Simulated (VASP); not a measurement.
# B3C (R-3c) in VASP: single point with PBE

Aim: the single point of B3C with PBE.

All numbers are computed with VASP 6.6.1; they aren't measurements. Logs are shortened: lines on timing, memory, paths and dates and some standing lists are left out, and cuts for length are marked.

## (1) The cell of the first run

Symmetry: R-3c, No. 167, trigonal system. Conventional cell: a = 4.092 Å, b = 4.092 Å, c = 10.026 Å, α = 90.00°, β = 90.00°, γ = 120.00°. Within 2.3 Å of B (site symmetry 2) lie 2 C at 1.75 Å and 8 B at 1.83 to 2.27 Å. Within 2.3 Å of C (site symmetry -3) lie 6 B at 1.75 Å.

## (2) Single point, PBE

Input file INCAR:

```
ALGO = Normal
EDIFF = 1E-6
ENCUT = 600
GGA = PE
GGA_COMPAT = F
ISIF = 2
ISMEAR = 0
LASPH = T
LCHARG = F
LREAL = F
LWAVE = F
NBANDS = 23
NELM = 120
PREC = Accurate
SIGMA = 0.2
```

Input file KPOINTS:

```
k-points
0
Gamma
  4 4 4
```

Input file POSCAR:

```
B3C
1.0
    2.0460622113      1.1812945685      3.3421123357
   -2.0460622113      1.1812945685      3.3421123357
    0.0000000000     -2.3625891369      3.3421123357
B C
6 2
Direct
    0.9912771076      0.2500000000      0.5087228924
    0.2500000000      0.5087228924      0.9912771076
    0.4912771076      0.0087228924      0.7500000000
    0.7500000000      0.4912771076      0.0087228924
    0.0087228924      0.7500000000      0.4912771076
    0.5087228924      0.9912771076      0.2500000000
    0.0000000000      0.0000000000      0.0000000000
    0.5000000000      0.5000000000      0.5000000000
```

Potentials or basis: VASP PAW PBE potentials, release 64 (B, C).

Command:

```bash
$ cat potpaw_PBE.64/B/POTCAR potpaw_PBE.64/C/POTCAR > POTCAR
$ mpirun -np 1 vasp_std > vasp.out
```

OUTCAR:

```text
EDIFF = 1E-6
   ENCUT = 600
   GGA = PE
   ISIF = 2
   ISMEAR = 0
   LASPH = T
   LREAL = F
   NELM = 120
   PREC = Accurate

 ion  position               nearest neighbor table
   1  0.991  0.250  0.509-   7 1.75   8 1.75   2 1.83   6 1.83   5 2.05   5 2.05
   2  0.250  0.509  0.991-   8 1.75   7 1.75   1 1.83   6 1.83   4 2.05   4 2.05
   3  0.491  0.009  0.750-   7 1.75   8 1.75   5 1.83   4 1.83   6 2.05   6 2.05
   4  0.750  0.491  0.009-   8 1.75   7 1.75   5 1.83   3 1.83   2 2.05   2 2.05
   5  0.009  0.750  0.491-   7 1.75   8 1.75   4 1.83   3 1.83   1 2.05   1 2.05
   6  0.509  0.991  0.250-   7 1.75   8 1.75   2 1.83   1 1.83   3 2.05   3 2.05
   7  0.000  0.000  0.000-   1 1.75   5 1.75   4 1.75   2 1.75   3 1.75   6 1.75
   8  0.500  0.500  0.500-   2 1.75   4 1.75   1 1.75   5 1.75   3 1.75   6 1.75

  LATTYP: Found a trigonal (rhomboedric) cell.
 ALAT       =     4.0928648029
 COS(alpha) =     0.5001808790

  Lattice vectors:

 A1 = (   2.0460622113,   1.1812945685,   3.3421123357)
 A2 = (  -2.0460622113,   1.1812945685,   3.3421123357)
 A3 = (   0.0000000000,  -2.3625891369,   3.3421123357)

Analysis of symmetry for initial positions (statically):
=====================================================================
 Subroutine PRICEL returns:
 Original cell was already a primitive cell.

 Routine SETGRP: Setting up the symmetry group for a
 trigonal (rhombohedral) supercell.

 Subroutine GETGRP returns: Found 12 space group operations
 (whereof  6 operations were pure point group operations)
 out of a pool of 12 trial point group operations.

The static configuration has the point symmetry S_6 .
 The point group associated with its full space group is D_3d.

Analysis of symmetry for dynamics (positions and initial velocities):
=====================================================================
 Subroutine PRICEL returns:
 Original cell was already a primitive cell.

 Routine SETGRP: Setting up the symmetry group for a
 trigonal (rhombohedral) supercell.

 Subroutine GETGRP returns: Found 12 space group operations
 (whereof  6 operations were pure point group operations)
 out of a pool of 12 trial point group operations.

The dynamic configuration has the point symmetry S_6 .
 The point group associated with its full space group is D_3d.

 Subroutine INISYM returns: Found 12 space group operations
 (whereof  6 operations are pure point group operations),
 and found     1 'primitive' translations

----------------------------------------------------------------------------------------

                                     Primitive cell

  volume of cell :      48.4674

  direct lattice vectors                    reciprocal lattice vectors
     2.046062211  1.181294569  3.342112336     0.244371846  0.141088151  0.099737322
    -2.046062211  1.181294569  3.342112336    -0.244371846  0.141088151  0.099737322
     0.000000000 -2.362589137  3.342112336     0.000000000 -0.282176302  0.099737322

  length of vectors
     4.092864803  4.092864803  4.092864803     0.299284144  0.299284144  0.299284144

  position of ions in fractional coordinates (direct lattice)
     0.991277108  0.250000000  0.508722892
     0.250000000  0.508722892  0.991277108
     0.491277108  0.008722892  0.750000000
     0.750000000  0.491277108  0.008722892
     0.008722892  0.750000000  0.491277108
     0.508722892  0.991277108  0.250000000
     0.000000000  0.000000000  0.000000000
     0.500000000  0.500000000  0.500000000

  ion indices of the primitive-cell ions
   primitive index   ion index
                 1           1
                 2           2
                 3           3
                 4           4
                 5           5
                 6           6
                 7           7
                 8           8

----------------------------------------------------------------------------------------

 KPOINTS: k-points

Automatic generation of k-mesh.
 Grid dimensions read from file:
 generate k-points for:    4    4    4

 Generating k-lattice:

  Cartesian coordinates                     Fractional coordinates (reciprocal lattice)
     0.061092962  0.035272038  0.024934330     0.250000000  0.000000000  0.000000000
    -0.061092962  0.035272038  0.024934330     0.000000000  0.250000000  0.000000000
     0.000000000 -0.070544076  0.024934330     0.000000000  0.000000000  0.250000000

  Length of vectors
     0.074821036  0.074821036  0.074821036

  Shift w.r.t. Gamma in fractional coordinates (k-lattice)
     0.000000000  0.000000000  0.000000000

 Subroutine IBZKPT returns following result:
 ===========================================

 Found     13 irreducible k-points:

 Following reciprocal coordinates:
            Coordinates               Weight
  0.000000  0.000000  0.000000      1.000000
  0.250000 -0.000000  0.000000      6.000000
  0.500000 -0.000000  0.000000      3.000000
  0.250000  0.250000  0.000000      6.000000
  0.500000  0.250000  0.000000     12.000000
 -0.250000  0.250000  0.000000      6.000000
  0.500000  0.500000  0.000000      3.000000
  0.250000  0.250000  0.250000      2.000000
  0.500000  0.250000  0.250000      6.000000
 -0.250000  0.250000  0.250000      6.000000
  0.500000  0.500000  0.250000      6.000000
 -0.250000  0.500000  0.250000      6.000000
  0.500000  0.500000  0.500000      1.000000
   k-points           NKPTS =     13   k-points in BZ     NKDIM =     13   number of bands    NBANDS=     23
   number of dos      NEDOS =    301   number of ions     NIONS =      8
   total plane-waves  NPLWV =  46656
   dimension x,y,z NGX =    36 NGY =   36 NGZ =   36
   dimension x,y,z NGXF=    72 NGYF=   72 NGZF=   72
   ions per type =               6   2
   NGX,Y,Z   is equivalent  to a cutoff of  14.62, 14.62, 14.62 a.u.
   NGXF,Y,Z  is equivalent  to a cutoff of  29.25, 29.25, 29.25 a.u.
 SYSTEM =  unknown system
   PREC   = accura    normal or accurate (medium, high low for compatibility)
   ISTART =      0    job   : 0-new  1-cont  2-samecut
   ICHARG =      2    charge: 1-file 2-atom 10-const
   ISPIN  =      1    spin polarized calculation?
   LNONCOLLINEAR =      F non collinear calculations
   LSORBIT =      F    spin-orbit coupling
   LASPH  =      T    aspherical Exc in radial PAW
   ENCUT  =  600.0 eV  44.10 Ry    6.64 a.u.   8.17  8.17  8.17*2*pi/ulx,y,z
   NELM   =    120;   NELMIN=  2; NELMDL= -5     # of ELM steps
   EDIFF  = 0.1E-05   stopping-criterion for ELM
   LREAL  =      F    real-space projection
   EDIFFG = 0.1E-04   stopping-criterion for IOM
   NSW    =      0    number of steps for IOM
   IBRION =     -1    ionic relax: 0-MD 1-quasi-New 2-CG
   NFREE  =      0    steps in history (QN), initial steepest desc. (CG)
   ISIF   =      2    stress and relaxation
   ISYM   =      2    0-nonsym 1-usesym 2-fastsym
   POTIM  = 0.5000    time-step for ionic-motion
   TEBEG  =    0.0;   TEEND  =   0.0 temperature during run
   PSTRESS=    0.0 pullay stress
   NELECT =      26.0000    total number of electrons
   NUPDOWN=      -1.0000    fix difference up-down
   EMIN   =  10.00;   EMAX   =-10.00  energy-range for DOS
   EFERMI =   0.00;   METHOD = LEGACY
   ISMEAR =     0;   SIGMA  =   0.20  broadening in eV -4-tet -1-fermi 0-gaus
   EFERMI_NEDOS =   21; number of points for ismear=-14 and -15
   IALGO  =     38    algorithm
   IMIX   =      4    mixing-type and parameters
     AMIX     =   0.40;   BMIX     =  1.00
     AMIX_MAG =   1.60;   BMIX_MAG =  1.00
  volume/ion in A,a.u.               =       6.06        40.88
  Fermi-wavevector in a.u.,A,eV,Ry     =   1.330198  2.513709 24.074499  1.769426
  Thomas-Fermi vector in A             =   2.459303
   LORBIT       =      0    0 simple, 1 ext, 2 COOP (PROOUT), +10 PAW based schemes
   GGA     = PE    functional components
   LHFCALC =     F    Hartree Fock is set to
   AEXX    =    0.0000 exact exchange contribution
   IVDW    =     0    specifies the selected vdW correction
   LEPSILON=     F    determine dielectric tensor
   LRPA    =     F    only Hartree local field effects (RPA)
 non-spin polarized calculation
 Gauss-broadening in eV      SIGMA  =   0.20
  energy-cutoff  :      600.00
  volume of cell :       48.47
 maximum number of plane-waves:      1639
 NGX is ok and might be reduce to    36
   NGX = 17   NGY = 17   NGZ = 17

 number of electron      26.0000000 magnetization

 Free energy of the ion-electron system (eV)
  ---------------------------------------------------
  ext. energy  EPLUGINS =         0.00000000
  ---------------------------------------------------
  free energy    TOTEN  =       -49.68529859 eV

  energy without entropy =      -49.65309611  energy(sigma->0) =      -49.66919735

 E-fermi :   9.1676     XC(G=0): -12.9220

 val. band max:        9.0317781802   @ k =   0.5000   0.5000   0.0000
 cond. band min:       9.2900764559   @ k =   0.5000   0.2500   0.0000
 fundamental gap:      0.2582982757
 Fermi energy:         9.1675826049

 k-point     1 :       0.0000    0.0000    0.0000
  band No.  band energies     occupation
      1      -9.6528      2.00000
      2      -2.5034      2.00000
      3      -0.0897      2.00000
      4      -0.0897      2.00000
      5       0.8625      2.00000
      6       2.1830      2.00000
[... 15 lines left out ...]
     22      19.5796      0.00000
     23      19.5796      0.00000

 k-point     2 :       0.2500   -0.0000    0.0000
  band No.  band energies     occupation
      1      -9.0087      2.00000
      2      -4.2687      2.00000
      3      -1.0427      2.00000
      4      -0.4330      2.00000
      5       0.4206      2.00000
      6       0.8052      2.00000
[... 15 lines left out ...]
     22      19.5499      0.00000
     23      20.3512      0.00000
[... 258 lines left out ...]
     22      16.4848      0.00000
     23      19.1684      0.00000

 k-point    13 :       0.5000    0.5000    0.5000
  band No.  band energies     occupation
      1      -7.0988      2.00000
      2      -7.0988      2.00000
      3      -0.5714      2.00000
      4      -0.5714      2.00000
      5       0.3163      2.00000
      6       0.3163      2.00000
[... 15 lines left out ...]
     22      19.9583      0.00000
     23      20.1615      0.00000

------------------------ aborting loop because EDIFF is reached ----------------------------------------

  FORCE on cell =-STRESS in cart. coord.  units (eV):
  Direction    XX          YY          ZZ          XY          YZ          ZX
  --------------------------------------------------------------------------------------
  -------------------------------------------------------------------------------------
  Total       -0.0854991     -0.0854991     -0.1114794     -0.0000000     -0.0000000     -0.0000000
  in kB       -2.8263283     -2.8263283     -3.6851564     -0.0000000     -0.0000000     -0.0000000
  external PRESSURE =      -3.1126043 kB  Pullay stress =       0.0000000 kB

 VOLUME and BASIS-vectors are now :
 -----------------------------------------------------------------------------
  energy-cutoff  :      600.00
  volume of cell :       48.47
      direct lattice vectors                 reciprocal lattice vectors
     2.046062211  1.181294569  3.342112336     0.244371846  0.141088151  0.099737322
    -2.046062211  1.181294569  3.342112336    -0.244371846  0.141088151  0.099737322
     0.000000000 -2.362589137  3.342112336     0.000000000 -0.282176302  0.099737322

 POSITION                                       TOTAL-FORCE (eV/Angst)
 -----------------------------------------------------------------------------------
      1.51670      0.26441      5.84870         0.005563      0.009636      0.000000
     -0.52936     -1.44571      5.84870         0.005563     -0.009636      0.000000
      0.98734     -1.18129      4.17764         0.011126      0.000000      0.000000
      0.52936      1.44571      4.17764        -0.005563      0.009636      0.000000
     -1.51670     -0.26441      4.17764        -0.005563     -0.009636      0.000000
     -0.98734      1.18129      5.84870        -0.011126      0.000000     -0.000000
      0.00000      0.00000      0.00000         0.000000      0.000000      0.000000
      0.00000      0.00000      5.01317         0.000000      0.000000      0.000000
 -----------------------------------------------------------------------------------
    total drift:                                0.000000     -0.000000      0.000000

  FREE ENERGIE OF THE ION-ELECTRON SYSTEM (eV)
  ---------------------------------------------------
  free  energy   TOTEN  =       -49.6852985933 eV

  energy  without entropy=      -49.6530961119  energy(sigma->0) =      -49.66919735
```

Wall time 23 s (1 thread of AMD EPYC 9R45 (Zen 5), shared host); peak memory 0.16 GiB.

What came out:

```
Free energy            : -49.6853 eV
Pressure               : -0.3 GPa
Largest force          : 0.011 eV/Å
Band gap on the k mesh : zero (band 13 reaches 9.94 eV, above the bottom of band 14 at 6.96 eV)
```

Forces in eV/Å, atoms in the order of the input:
```
B    0.006  0.010  0.000
B    0.006 -0.010  0.000
B    0.011  0.000  0.000
B   -0.006  0.010  0.000
B   -0.006 -0.010  0.000
B   -0.011  0.000  0.000
C    0.000  0.000  0.000
C    0.000  0.000  0.000
```

Caveat: the k points lie up to 0.47 Å⁻¹ apart.
